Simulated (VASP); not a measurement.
# BaZrO3 (Pm-3m) in VASP: single point with r2SCAN

Aim: the single point of BaZrO3 with r2SCAN.

Program: VASP 6.6.1. These are calculated values, not measurements. Logs are shortened: lines on timing, memory, paths and dates and some standing lists are left out, and cuts for length are marked.

## 1. The cell of the first run

The structure is cubic, space group Pm-3m (No. 221). The conventional cell has a = 4.205 Å, b = 4.205 Å, c = 4.205 Å, α = 90.00°, β = 90.00°, γ = 90.00°. Within 3.9 Å of Ba (site symmetry m-3m) lie 12 O at 2.97 Å and 8 Zr at 3.64 Å. Zr (site symmetry m-3m) has 6 O at 2.10 Å within 2.8 Å. O (site symmetry 4/mmm) has 2 Zr at 2.10 Å within 2.8 Å.

## 2. Single point, r2SCAN

POSCAR reads:

```
BaZrO3
1.0
    4.2053551733      0.0000000000      0.0000000000
    0.0000000000      4.2053551733      0.0000000000
    0.0000000000      0.0000000000      4.2053551733
Ba Zr O
1 1 3
Direct
    0.0000000000      0.0000000000      0.0000000000
    0.5000000000      0.5000000000      0.5000000000
    0.5000000000      0.5000000000      0.0000000000
    0.5000000000      0.0000000000      0.5000000000
    0.0000000000      0.5000000000      0.5000000000
```

INCAR.step1 reads:

```
SYSTEM = BaZrO3
PREC = Accurate
ENCUT = 1480
ISMEAR = 0
SIGMA = 0.01
LREAL = .FALSE.
LASPH = .TRUE.
NELM = 120
NBANDS = 28
GGA = PE
ALGO = Normal
EDIFF = 1E-5
LWAVE = .TRUE.
LCHARG = .FALSE.
GGA_COMPAT = .FALSE.
```

INCAR.step2 reads:

```
SYSTEM = BaZrO3
PREC = Accurate
ENCUT = 1480
EDIFF = 1E-6
ISMEAR = 0
SIGMA = 0.01
LREAL = .FALSE.
LASPH = .TRUE.
NELM = 120
ALGO = Normal
ISIF = 2
LWAVE = .FALSE.
LCHARG = .TRUE.
METAGGA = R2SCAN
LMIXTAU = .TRUE.
LELF = .TRUE.
LVHAR = .TRUE.
NBANDS = 28
ISTART = 1
GGA_COMPAT = .FALSE.
```

KPOINTS reads:

```
regular mesh
0
G
  6 6 6
  0 0 0
```

Potentials or basis: VASP PAW PBE potentials, release 64 (Ba_sv, Zr_sv, O_h).

Launch:

```
$ cat potpaw_PBE.64/Ba_sv/POTCAR potpaw_PBE.64/Zr_sv/POTCAR potpaw_PBE.64/O_h/POTCAR > POTCAR
$ cp INCAR.step1 INCAR
$ mpirun -np 1 vasp_std > vasp.out
$ cp INCAR.step2 INCAR
$ mpirun -np 1 vasp_std > vasp.out
```

OUTCAR:

```text
SYSTEM = BaZrO3
   PREC = Accurate
   ENCUT = 1480
   EDIFF = 1E-6
   ISMEAR = 0
   LREAL = .FALSE.
   LASPH = .TRUE.
   NELM = 120
   ISIF = 2
   METAGGA = R2SCAN
   ISTART = 1

 ion  position               nearest neighbor table
   1  0.000  0.000  0.000-   3 2.97   4 2.97   5 2.97   4 2.97   5 2.97   3 2.97   5 2.97   5 2.97
                             3 2.97   4 2.97   4 2.97   3 2.97   2 3.64   2 3.64   2 3.64   2 3.64
   2  0.500  0.500  0.500-   3 2.10   4 2.10   5 2.10   3 2.10   4 2.10   5 2.10   1 3.64   1 3.64
                             1 3.64   1 3.64   1 3.64   1 3.64   1 3.64   1 3.64
   3  0.500  0.500  0.000-   2 2.10   2 2.10   1 2.97   1 2.97   1 2.97   1 2.97
   4  0.500  0.000  0.500-   2 2.10   2 2.10   1 2.97   1 2.97   1 2.97   1 2.97
   5  0.000  0.500  0.500-   2 2.10   2 2.10   1 2.97   1 2.97   1 2.97   1 2.97

  LATTYP: Found a simple cubic cell.
 ALAT       =     4.2053551733

  Lattice vectors:

 A1 = (   4.2053551733,   0.0000000000,   0.0000000000)
 A2 = (   0.0000000000,   4.2053551733,   0.0000000000)
 A3 = (   0.0000000000,   0.0000000000,   4.2053551733)

Analysis of symmetry for initial positions (statically):
=====================================================================
 Subroutine PRICEL returns:
 Original cell was already a primitive cell.

 Routine SETGRP: Setting up the symmetry group for a
 simple cubic supercell.

 Subroutine GETGRP returns: Found 48 space group operations
 (whereof 48 operations were pure point group operations)
 out of a pool of 48 trial point group operations.

The static configuration has the point symmetry O_h .

Analysis of symmetry for dynamics (positions and initial velocities):
=====================================================================
 Subroutine PRICEL returns:
 Original cell was already a primitive cell.

 Routine SETGRP: Setting up the symmetry group for a
 simple cubic supercell.

 Subroutine GETGRP returns: Found 48 space group operations
 (whereof 48 operations were pure point group operations)
 out of a pool of 48 trial point group operations.

The dynamic configuration has the point symmetry O_h .

 Subroutine INISYM returns: Found 48 space group operations
 (whereof 48 operations are pure point group operations),
 and found     1 'primitive' translations

----------------------------------------------------------------------------------------

[... 94 lines left out ...]
   LREAL  =      F    real-space projection
   EDIFFG = 0.1E-04   stopping-criterion for IOM
   NSW    =      0    number of steps for IOM
   IBRION =     -1    ionic relax: 0-MD 1-quasi-New 2-CG
   NFREE  =      0    steps in history (QN), initial steepest desc. (CG)
   ISIF   =      2    stress and relaxation
   ISYM   =      2    0-nonsym 1-usesym 2-fastsym
   POTIM  = 0.5000    time-step for ionic-motion
   TEBEG  =    0.0;   TEEND  =   0.0 temperature during run
   PSTRESS=    0.0 pullay stress
   NELECT =      40.0000    total number of electrons
   NUPDOWN=      -1.0000    fix difference up-down
   EMIN   =  10.00;   EMAX   =-10.00  energy-range for DOS
   EFERMI =   0.00;   METHOD = LEGACY
   ISMEAR =     0;   SIGMA  =   0.01  broadening in eV -4-tet -1-fermi 0-gaus
   EFERMI_NEDOS =   21; number of points for ismear=-14 and -15
   IALGO  =     38    algorithm
   IMIX   =      4    mixing-type and parameters
     AMIX     =   0.40;   BMIX     =  1.00
     AMIX_MAG =   1.60;   BMIX_MAG =  1.00
  volume/ion in A,a.u.               =      14.87       100.38
  Fermi-wavevector in a.u.,A,eV,Ry     =   1.331350  2.515886 24.116218  1.772492
  Thomas-Fermi vector in A             =   2.460367
   LORBIT       =      0    0 simple, 1 ext, 2 COOP (PROOUT), +10 PAW based schemes
   METAGGA = R2SCAN    functional components
   LHFCALC =     F    Hartree Fock is set to
   AEXX    =    0.0000 exact exchange contribution
   IVDW    =     0    specifies the selected vdW correction
   LEPSILON=     F    determine dielectric tensor
   LRPA    =     F    only Hartree local field effects (RPA)
 non-spin polarized calculation
 Gauss-broadening in eV      SIGMA  =   0.01
  energy-cutoff  :     1480.00
  volume of cell :       74.37
 maximum number of plane-waves:      9771
 NGX is ok and might be reduce to    54
   NGX = 27   NGY = 27   NGZ = 27

 number of electron      39.9999996 magnetization

 Free energy of the ion-electron system (eV)
  ---------------------------------------------------
  ext. energy  EPLUGINS =         0.00000000
  ---------------------------------------------------
  free energy    TOTEN  =       -85.14218931 eV

  energy without entropy =      -85.14218931  energy(sigma->0) =      -85.14218931

 E-fermi :   3.8643     XC(G=0): -11.3396

 val. band max:        3.7162975539   @ k =   0.5000   0.5000   0.5000
 cond. band min:       7.4062850816   @ k =   0.0000   0.0000   0.0000
 fundamental gap:      3.6899875277
 Fermi energy:         3.8642542535

 k-point     1 :       0.0000    0.0000    0.0000
  band No.  band energies     occupation
      1     -44.8533      2.00000
      2     -22.3078      2.00000
      3     -22.2822      2.00000
      4     -22.2822      2.00000
      5     -22.2822      2.00000
      6     -13.6035      2.00000
[... 609 lines left out ...]
     27      13.4010      0.00000
     28      13.4010      0.00000

------------------------ aborting loop because EDIFF is reached ----------------------------------------

  FORCE on cell =-STRESS in cart. coord.  units (eV):
  Direction    XX          YY          ZZ          XY          YZ          ZX
  --------------------------------------------------------------------------------------
  -------------------------------------------------------------------------------------
  Total        0.4025006      0.4025006      0.4025006      0.0000000      0.0000000     -0.0000000
  in kB        8.6709986      8.6709986      8.6709986      0.0000000      0.0000000     -0.0000000
  external PRESSURE =       8.6709986 kB  Pullay stress =       0.0000000 kB

 VOLUME and BASIS-vectors are now :
 -----------------------------------------------------------------------------
  energy-cutoff  :     1480.00
  volume of cell :       74.37
      direct lattice vectors                 reciprocal lattice vectors
     4.205355173  0.000000000  0.000000000     0.237792043  0.000000000  0.000000000
     0.000000000  4.205355173  0.000000000     0.000000000  0.237792043  0.000000000
     0.000000000  0.000000000  4.205355173     0.000000000  0.000000000  0.237792043

 POSITION                                       TOTAL-FORCE (eV/Angst)
 -----------------------------------------------------------------------------------
      0.00000      0.00000      0.00000         0.000000      0.000000      0.000000
      2.10268      2.10268      2.10268         0.000000      0.000000      0.000000
      2.10268      2.10268      0.00000         0.000000      0.000000      0.000000
      2.10268      0.00000      2.10268         0.000000      0.000000      0.000000
      0.00000      2.10268      2.10268         0.000000      0.000000      0.000000
 -----------------------------------------------------------------------------------
    total drift:                                0.000000      0.000000      0.000000

  FREE ENERGIE OF THE ION-ELECTRON SYSTEM (eV)
  ---------------------------------------------------
  free  energy   TOTEN  =       -85.1421893079 eV

  energy  without entropy=      -85.1421893079  energy(sigma->0) =      -85.14218931
```

OUTCAR.step1:

```text
SYSTEM = BaZrO3
   PREC = Accurate
   ENCUT = 1480
   ISMEAR = 0
   LREAL = .FALSE.
   LASPH = .TRUE.
[... 848 lines left out ...]
      2.10268      2.10268      0.00000         0.000000      0.000000      0.000000
      2.10268      0.00000      2.10268         0.000000      0.000000      0.000000
      0.00000      2.10268      2.10268         0.000000      0.000000      0.000000
 -----------------------------------------------------------------------------------
    total drift:                                0.000000      0.000000      0.000000

  FREE ENERGIE OF THE ION-ELECTRON SYSTEM (eV)
  ---------------------------------------------------
  free  energy   TOTEN  =       -41.7323665166 eV

  energy  without entropy=      -41.7323665166  energy(sigma->0) =      -41.73236652
```

OSZICAR.step1:

```text
N       E                     dE             d eps       ncg     rms          rms(c)
DAV:   1     0.559837104618E+03    0.55984E+03   -0.38348E+04  1120   0.317E+03
DAV:   2     0.221682995032E+02   -0.53767E+03   -0.51695E+03  1312   0.527E+02
DAV:   3    -0.466179837464E+02   -0.68786E+02   -0.67188E+02  1636   0.157E+02
DAV:   4    -0.492315504564E+02   -0.26136E+01   -0.26067E+01  1656   0.275E+01
DAV:   5    -0.492910874325E+02   -0.59537E-01   -0.59508E-01  1532   0.343E+00    0.286E+01
DAV:   6    -0.417783813787E+02    0.75127E+01   -0.37484E+01  1456   0.380E+01    0.125E+01
DAV:   7    -0.417498329412E+02    0.28548E-01   -0.31574E+00  1556   0.991E+00    0.776E+00
DAV:   8    -0.417366591678E+02    0.13174E-01   -0.43793E-01  1408   0.537E+00    0.882E-01
DAV:   9    -0.417303727291E+02    0.62864E-02   -0.80243E-02  1604   0.157E+00    0.568E-01
DAV:  10    -0.417326072638E+02   -0.22345E-02   -0.16752E-02  1620   0.112E+00    0.323E-01
DAV:  11    -0.417322666334E+02    0.34063E-03   -0.22738E-03  1484   0.395E-01    0.429E-02
DAV:  12    -0.417323621081E+02   -0.95475E-04   -0.30888E-04  1340   0.141E-01    0.302E-02
DAV:  13    -0.417323665166E+02   -0.44085E-05   -0.36289E-05  1528   0.425E-02
   1 F= -.41732367E+02 E0= -.41732367E+02  d E =-.733090E-48
```

Run time: 12 min. Hardware: 1 thread of Intel Xeon Platinum 8488C (Sapphire Rapids), shared host; peak memory 0.57 GiB.

Results:

```yaml
Free_energy: -85.1422 eV
Pressure: 0.9 GPa
Band_gap_on_the_k_mesh: 3.69 eV (least direct gap 3.94 eV)
```

Levels at points of the mesh, in eV from the valence-band top:
| k point | band 16 | band 17 | band 18 | band 19 | band 20 | band 21 | band 22 | band 23 | band 24 | band 25 |
| --- | --- | --- | --- | --- | --- | --- | --- | --- | --- | --- |
| (0.00, 0.00, 0.00) | -1.00 | -1.00 | -0.25 | -0.25 | -0.25 | 3.69 | 3.69 | 3.69 | 5.16 | 5.16 |
| (0.50, 0.00, 0.00) | -1.71 | -1.71 | -1.66 | -0.49 | -0.49 | 4.12 | 6.16 | 6.16 | 6.93 | 7.26 |
| (0.50, 0.50, 0.00) | -2.35 | -0.94 | -0.94 | -0.84 | -0.07 | 6.13 | 6.13 | 6.94 | 7.08 | 8.22 |
| (0.50, 0.50, 0.50) | -2.55 | -2.55 | 0.00 | 0.00 | 0.00 | 6.59 | 6.59 | 6.59 | 7.46 | 7.46 |

Caveat: the PAW data sets were made with another functional, which shifts forces and pressure a little; spin-orbit coupling is left out, which moves the levels of the heavy elements. A k mesh can miss the band edges.
